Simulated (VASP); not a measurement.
# Fe (P4/nmm) in VASP: a series of runs

The runs below take Fe through single point, with PBE.

Program: VASP 6.6.1. These are calculated values, not measurements. Logs are shortened: lines on timing, memory, paths and dates and some standing lists are left out, and cuts for length are marked.

## 1. The cell of the first run

It takes space group P4/nmm (No. 129, tetragonal). Conventional cell: a = 2.866 Å, b = 2.866 Å, c = 2.866 Å, α = 90.00°, β = 90.00°, γ = 90.00°. Within 3.2 Å of Fe (site symmetry 4mm) lie 14 Fe at 2.46 to 2.87 Å.

## 2. Single point, PBE, non-collinear spin, typed start

INCAR

```
SYSTEM = Fe
PREC = Accurate
ENCUT = 600
EDIFF = 1E-6
ISMEAR = -1
SIGMA = 0.27211386245988
LREAL = .FALSE.
LASPH = .TRUE.
NELM = 200
ALGO = Normal
ISIF = 2
LWAVE = .FALSE.
LCHARG = .FALSE.
LNONCOLLINEAR = .TRUE.
MAGMOM = 0 0 2 0.518 0 1.932
LORBIT = 11
LMAXMIX = 4
GGA = PE
NBANDS = 28
GGA_COMPAT = .FALSE.
```

KPOINTS

```
regular mesh
0
G
  2 2 2
  0 0 0
```

POSCAR

```
Fe
1.0
    2.8660000000      0.0000000000      0.0000000000
    0.0000000000      2.8660000000      0.0000000000
    0.0000000000      0.0000000000      2.8660000000
Fe
2
Direct
    0.0069783671      0.0000000000      0.0000000000
    0.5200000000      0.5000000000      0.5000000000
```

Potentials or basis: VASP PAW PBE potentials, release 64 (Fe).

Started as:

```
$ cat potpaw_PBE.64/Fe/POTCAR > POTCAR
$ mpirun -np 1 vasp_ncl > vasp.out
```

OUTCAR:

```text
SYSTEM = Fe
   PREC = Accurate
   ENCUT = 600
   EDIFF = 1E-6
   ISMEAR = -1
   LREAL = .FALSE.
   LASPH = .TRUE.
   NELM = 200
   ISIF = 2
   LNONCOLLINEAR = .TRUE.
   LORBIT = 11
   GGA = PE

 ion  position               nearest neighbor table
   1  0.007  0.000  0.000-   2 2.46   2 2.46   2 2.46   2 2.46   2 2.50   2 2.50   2 2.50   2 2.50

   2  0.520  0.500  0.500-   1 2.46   1 2.46   1 2.46   1 2.46   1 2.50   1 2.50   1 2.50   1 2.50

  LATTYP: Found a simple cubic cell.
 ALAT       =     2.8660000000

  Lattice vectors:

 A1 = (   2.8660000000,   0.0000000000,   0.0000000000)
 A2 = (   0.0000000000,   2.8660000000,   0.0000000000)
 A3 = (   0.0000000000,   0.0000000000,   2.8660000000)

Analysis of symmetry for initial positions (statically):
=====================================================================
 Subroutine PRICEL returns:
 Original cell was already a primitive cell.

 Routine SETGRP: Setting up the symmetry group for a
 simple cubic supercell.

 Subroutine GETGRP returns: Found 16 space group operations
 (whereof  8 operations were pure point group operations)
 out of a pool of 48 trial point group operations.

The static configuration has the point symmetry C_4v.
 The point group associated with its full space group is D_4h.

Analysis of symmetry for dynamics (positions and initial velocities):
=====================================================================
 Subroutine PRICEL returns:
 Original cell was already a primitive cell.

 Routine SETGRP: Setting up the symmetry group for a
 simple cubic supercell.

 Subroutine GETGRP returns: Found 16 space group operations
 (whereof  8 operations were pure point group operations)
 out of a pool of 48 trial point group operations.

The dynamic configuration has the point symmetry C_4v.
 The point group associated with its full space group is D_4h.

Analysis of structural, dynamic, and magnetic symmetry:
=====================================================================
 Subroutine PRICEL returns:
 Original cell was already a primitive cell.

 Routine SETGRP: Setting up the symmetry group for a
 simple cubic supercell.

 Subroutine GETGRP returns: Found  1 space group operations
 (whereof  1 operations were pure point group operations)
 out of a pool of 48 trial point group operations.

The overall configuration has the point symmetry C_1 .

 Subroutine INISYM returns: Found  1 space group operations
 (whereof  1 operations are pure point group operations),
[... 107 lines left out ...]
   IVDW    =     0    specifies the selected vdW correction
   LEPSILON=     F    determine dielectric tensor
   LRPA    =     F    only Hartree local field effects (RPA)
  energy-cutoff  :      600.00
  volume of cell :       23.54
 maximum number of plane-waves:      1680
 NGX is ok and might be reduce to    24

 number of electron      15.9999994 magnetization       0.5677644      0.0043221      4.3588727

 number of electron      15.9999994 magnetization       0.6086945     -0.0012052      4.6125736

 Free energy of the ion-electron system (eV)
  ---------------------------------------------------
  ext. energy  EPLUGINS =         0.00000000
  ---------------------------------------------------
  free energy    TOTEN  =       -14.97883217 eV

  energy without entropy =      -13.96628164  energy(sigma->0) =      -14.47255690

 E-fermi :   5.8751     XC(G=0): -12.9008

 val. band max:        5.8447949530   @ k =   0.5000   0.0000   0.0000
 cond. band min:       6.0659053800   @ k =   0.0000   0.5000   0.5000
 fundamental gap:      0.2211104270
 Fermi energy:         5.8751386907

 k-point     1 :       0.0000    0.0000    0.0000
  band No.  band energies     occupation
      1      -2.9848      1.00000
      2      -2.3479      1.00000
      3       0.8903      1.00000
      4       0.8957      1.00000
      5       2.8395      0.99999
      6       2.8437      0.99999
[... 237 lines left out ...]
     27      14.7971      0.00000
     28      14.7971      0.00000

------------------------ aborting loop because EDIFF is reached ----------------------------------------

  FORCE on cell =-STRESS in cart. coord.  units (eV):
  Direction    XX          YY          ZZ          XY          YZ          ZX
  --------------------------------------------------------------------------------------
  -------------------------------------------------------------------------------------
  Total        1.2483250      1.2959586      1.2955793      0.0000070      0.0000061      0.0000035
  in kB       84.9590557     88.2009283     88.1751140      0.0004754      0.0004177      0.0002383
  external PRESSURE =      87.1116993 kB  Pullay stress =       0.0000000 kB

 VOLUME and BASIS-vectors are now :
 -----------------------------------------------------------------------------
  energy-cutoff  :      600.00
  volume of cell :       23.54
      direct lattice vectors                 reciprocal lattice vectors
     2.866000000  0.000000000  0.000000000     0.348918353  0.000000000  0.000000000
     0.000000000  2.866000000  0.000000000     0.000000000  0.348918353  0.000000000
     0.000000000  0.000000000  2.866000000     0.000000000  0.000000000  0.348918353

 POSITION                                       TOTAL-FORCE (eV/Angst)
 -----------------------------------------------------------------------------------
      0.02000      0.00000      0.00000         0.084235      0.000001      0.000001
      1.49032      1.43300      1.43300        -0.084235     -0.000001     -0.000001
 -----------------------------------------------------------------------------------
    total drift:                                0.000045     -0.000004     -0.000001

  FREE ENERGIE OF THE ION-ELECTRON SYSTEM (eV)
  ---------------------------------------------------
  free  energy   TOTEN  =       -14.9788321666 eV

  energy  without entropy=      -13.9662816360  energy(sigma->0) =      -14.47255690

 total charge

# of ion       s       p       d       tot
------------------------------------------
    1        0.469   0.503   6.246   7.218
    2        0.469   0.503   6.246   7.218
--------------------------------------------------
tot          0.938   1.007  12.492  14.436

 magnetization (x)

# of ion       s       p       d       tot
------------------------------------------
    1        0.001   0.015   0.273   0.289
    2        0.001   0.015   0.281   0.297
--------------------------------------------------
tot          0.002   0.031   0.554   0.586

 magnetization (y)

# of ion       s       p       d       tot
------------------------------------------
    1       -0.000  -0.000  -0.001  -0.001
    2       -0.000  -0.000  -0.001  -0.001
--------------------------------------------------
tot         -0.000  -0.000  -0.001  -0.001

 magnetization (z)

# of ion       s       p       d       tot
------------------------------------------
    1        0.008   0.116   2.099   2.222
    2        0.008   0.116   2.098   2.221
--------------------------------------------------
tot          0.016   0.231   4.196   4.444
```

stdout:

```text
POSCAR found type information on POSCAR Fe
 POSCAR found :  1 types and       2 ions
 scaLAPACK will be used
 LDA part: xc-table for (Slater+PW92), standard interpolation
 POSCAR, INCAR and KPOINTS ok, starting setup
 FFT: planning ... GRIDC
 FFT: planning ... GRID_SOFT
 FFT: planning ... GRID
 WAVECAR not read
 entering main loop
```

It took 37 s on 1 thread of AMD EPYC (Zen 3), shared host; peak memory 0.16 GiB.

Results:

```yaml
Free_energy: -14.9788 eV
Pressure: 8.7 GPa
Largest_force: 0.084 eV/Å
Band_gap_on_the_k_mesh: zero (bands 16 and 17 overlap by 0.43 eV)
Net_moment: 4.65 μB per cell
Valence_electrons_inside_the_program's_atomic_spheres: Fe 7.22
```

Forces in eV/Å, atoms in the order of the input:
```
Fe   0.084  0.000  0.000
Fe  -0.084  0.000  0.000
```

Moments on the atoms (μB; x, y, z):
```
Fe  0.29 0.00 2.22
Fe  0.30 0.00 2.22
```

Caveat: the k points lie up to 1.10 Å⁻¹ apart, too coarse for converged energies, forces and pressures; so wide a smearing shifts energies and pressures.

## 3. Single point, PBE, non-collinear spin, typed start

INCAR

```
  ALGO = Normal
  EDIFF = 1E-6
  ENCUT = 600
  GGA = PE
  GGA_COMPAT = False
  ISIF = 2
  ISMEAR = -1
  LASPH = True
  LCHARG = False
  LMAXMIX = 4
  LNONCOLLINEAR = True
  LORBIT = 11
  LREAL = False
  LWAVE = False
  MAGMOM = 0 0 2 0.174 0 1.992
  NBANDS = 28
  NELM = 200
  PREC = Accurate
  SIGMA = 0.27211386245988
```

KPOINTS

```
k-points
0
Gamma
  2 2 2
```

POSCAR is that of step 2.

Potentials or basis: VASP PAW PBE potentials, release 64 (Fe).

Started as:

```
$ cat potpaw_PBE.64/Fe/POTCAR > POTCAR
$ mpirun -np 1 vasp_ncl > vasp.out
```

It took 50 s on 1 thread of Intel Xeon 8481C, shared host; peak memory 0.19 GiB.

Results (log left out):

- Free energy: -14.9789 eV
- Pressure: 8.6 GPa
- Largest force: 0.085 eV/Å
- Band gap on the k mesh: zero (bands 16 and 17 overlap by 0.44 eV)
- Net moment: 4.64 μB per cell
- Valence electrons inside the program's atomic spheres: Fe 7.22

Forces on the atoms (eV/Å):
```
Fe   0.085  0.000  0.000
Fe  -0.085  0.000  0.000
```

Stress tensor (GPa, compression positive):
```
8.39 0.00 0.00
0.00 8.72 0.00
0.00 0.00 8.71
```

Levels at points of the mesh, in eV from the Fermi level:
```csv
k point,band 12,band 13,band 14,band 15,band 16,band 17,band 18,band 19,band 20,band 21
"(0.00, 0.00, 0.00)",-0.62,-0.61,-0.61,-0.06,-0.06,-0.05,1.39,1.40,1.94,1.94
"(0.50, 0.00, 0.00)",-1.16,-1.03,-0.75,-0.25,-0.25,-0.23,-0.23,-0.23,-0.03,0.52
"(0.00, 0.50, 0.00)",-1.25,-0.92,-0.92,-0.26,-0.26,-0.21,-0.21,-0.13,-0.13,0.65
"(0.00, 0.00, 0.50)",-1.25,-0.92,-0.92,-0.26,-0.26,-0.21,-0.21,-0.13,-0.13,0.65
"(0.50, 0.50, 0.00)",-1.10,-0.11,-0.11,0.20,0.20,0.48,0.48,1.25,1.25,1.63
"(0.00, 0.50, 0.50)",-1.10,-0.12,-0.12,0.19,0.19,0.49,0.49,1.23,1.23,1.64
"(0.50, 0.00, 0.50)",-1.10,-0.11,-0.11,0.20,0.20,0.48,0.48,1.25,1.25,1.63
"(0.50, 0.50, 0.50)",-1.95,-1.06,-1.06,-1.06,-1.06,1.68,1.68,1.68,1.68,7.78
```

Moments on the atoms (μB; x, y, z):
```
Fe  -0.02  0.00  2.24
Fe   0.22  0.00  2.23
```

Caveat: the k points lie up to 1.10 Å⁻¹ apart, too coarse for converged energies, forces and pressures; so wide a smearing shifts energies and pressures.

## 4. Single point, PBE, non-collinear spin, typed start

INCAR

```
SYSTEM = Fe
  PREC = Accurate
  ENCUT = 600
  EDIFF = 1E-6
  ISMEAR = -1
  SIGMA = 0.27211386245988
  LREAL = .False.
  LASPH = .True.
  NELM = 200
  ALGO = Normal
  ISIF = 2
  LWAVE = .False.
  LCHARG = .False.
  LNONCOLLINEAR = .True.
  MAGMOM = 0 0 2 1.414 0 1.414
  LORBIT = 11
  LMAXMIX = 4
  GGA = PE
  NBANDS = 28
  GGA_COMPAT = .False.
```

KPOINTS

```
Automatic mesh
0
Gamma
  2 2 2
  0 0 0
```

POSCAR is that of step 3.

Potentials or basis: VASP PAW PBE potentials, release 64 (Fe).

Started as:

```
$ cat potpaw_PBE.64/Fe/POTCAR > POTCAR
$ mpirun -np 1 vasp_ncl > vasp.out
```

OUTCAR:

```text
SYSTEM = Fe
   PREC = Accurate
   ENCUT = 600
   EDIFF = 1E-6
   ISMEAR = -1
   LREAL = .False.
   LASPH = .True.
   NELM = 200
   ISIF = 2
   LNONCOLLINEAR = .True.
   LORBIT = 11
   GGA = PE

 ion  position               nearest neighbor table
   1  0.007  0.000  0.000-   2 2.46   2 2.46   2 2.46   2 2.46   2 2.50   2 2.50   2 2.50   2 2.50

   2  0.520  0.500  0.500-   1 2.46   1 2.46   1 2.46   1 2.46   1 2.50   1 2.50   1 2.50   1 2.50

  LATTYP: Found a simple cubic cell.
 ALAT       =     2.8660000000

  Lattice vectors:

 A1 = (   2.8660000000,   0.0000000000,   0.0000000000)
 A2 = (   0.0000000000,   2.8660000000,   0.0000000000)
 A3 = (   0.0000000000,   0.0000000000,   2.8660000000)

Analysis of symmetry for initial positions (statically):
=====================================================================
 Subroutine PRICEL returns:
 Original cell was already a primitive cell.

 Routine SETGRP: Setting up the symmetry group for a
 simple cubic supercell.

 Subroutine GETGRP returns: Found 16 space group operations
 (whereof  8 operations were pure point group operations)
 out of a pool of 48 trial point group operations.

The static configuration has the point symmetry C_4v.
 The point group associated with its full space group is D_4h.

[... 423 lines left out ...]

 VOLUME and BASIS-vectors are now :
 -----------------------------------------------------------------------------
  energy-cutoff  :      600.00
  volume of cell :       23.54
      direct lattice vectors                 reciprocal lattice vectors
     2.866000000  0.000000000  0.000000000     0.348918353  0.000000000  0.000000000
     0.000000000  2.866000000  0.000000000     0.000000000  0.348918353  0.000000000
     0.000000000  0.000000000  2.866000000     0.000000000  0.000000000  0.348918353

 POSITION                                       TOTAL-FORCE (eV/Angst)
 -----------------------------------------------------------------------------------
      0.02000      0.00000      0.00000         0.133711     -0.000000      0.000001
      1.49032      1.43300      1.43300        -0.133711      0.000000     -0.000001
 -----------------------------------------------------------------------------------
    total drift:                                0.000050     -0.000000     -0.000001

  FREE ENERGIE OF THE ION-ELECTRON SYSTEM (eV)
  ---------------------------------------------------
  free  energy   TOTEN  =       -14.9754328145 eV

  energy  without entropy=      -14.0039593400  energy(sigma->0) =      -14.48969608

 total charge

# of ion       s       p       d       tot
------------------------------------------
    1        0.471   0.511   6.232   7.214
    2        0.471   0.511   6.232   7.214
--------------------------------------------------
tot          0.943   1.021  12.465  14.429

 magnetization (x)

# of ion       s       p       d       tot
------------------------------------------
    1       -0.012   0.027  -0.253  -0.238
    2        0.019   0.050   1.695   1.764
--------------------------------------------------
tot          0.007   0.078   1.442   1.526

 magnetization (y)

# of ion       s       p       d       tot
------------------------------------------
    1       -0.000  -0.000  -0.000  -0.000
    2        0.000   0.000   0.000   0.000
--------------------------------------------------
tot          0.000   0.000   0.000   0.000

 magnetization (z)

# of ion       s       p       d       tot
------------------------------------------
    1        0.014   0.099   2.144   2.257
    2        0.002   0.089   1.338   1.428
--------------------------------------------------
tot          0.016   0.188   3.482   3.685
```

Run time: 33 s. Hardware: 1 thread of Intel Xeon 8481C, shared host; peak memory 0.2 GiB.

What came out:

| Item | Value |
| --- | --- |
| Free energy | -14.9754 eV |
| Pressure | 9.0 GPa |
| Largest force | 0.134 eV/Å |
| Band gap on the k mesh | zero (bands 16 and 17 overlap by 0.61 eV) |
| Net moment | 4.14 μB per cell |
| Valence electrons inside the program's atomic spheres | Fe 7.21 |

Forces on the atoms (eV/Å):
```
Fe   0.134  0.000  0.000
Fe  -0.134  0.000  0.000
```

Levels at points of the mesh, in eV from the Fermi level:
| k point | band 13 | band 14 | band 15 | band 16 | band 17 | band 18 |
| --- | --- | --- | --- | --- | --- | --- |
| (0.00, 0.00, 0.00) | -1.00 | -1.00 | 0.20 | 0.20 | 0.21 | 1.22 |
| (0.50, 0.00, 0.00) | -1.06 | -0.82 | -0.29 | -0.29 | -0.28 | -0.28 |
| (0.00, 0.50, 0.00) | -0.96 | -0.96 | -0.30 | -0.30 | -0.26 | -0.26 |
| (0.00, 0.00, 0.50) | -0.96 | -0.96 | -0.30 | -0.30 | -0.26 | -0.26 |
| (0.50, 0.50, 0.00) | -0.09 | -0.09 | 0.33 | 0.33 | 0.40 | 0.40 |
| (0.00, 0.50, 0.50) | -0.10 | -0.10 | 0.32 | 0.32 | 0.41 | 0.41 |
| (0.50, 0.00, 0.50) | -0.09 | -0.09 | 0.33 | 0.33 | 0.40 | 0.40 |
| (0.50, 0.50, 0.50) | -1.14 | -1.14 | -1.14 | -1.14 | 1.63 | 1.63 |

Moments on the atoms (μB; x, y, z):
```
Fe  -0.24  0.00  2.26
Fe   1.76  0.00  1.43
```

Caveat: the k points lie up to 1.10 Å⁻¹ apart, too coarse for converged energies and pressures of a metal; so wide a smearing shifts energies and pressures.

[end of part 1 of 2]

The gap in the log of VASP goes by the Fermi energy; the results here count the filled bands.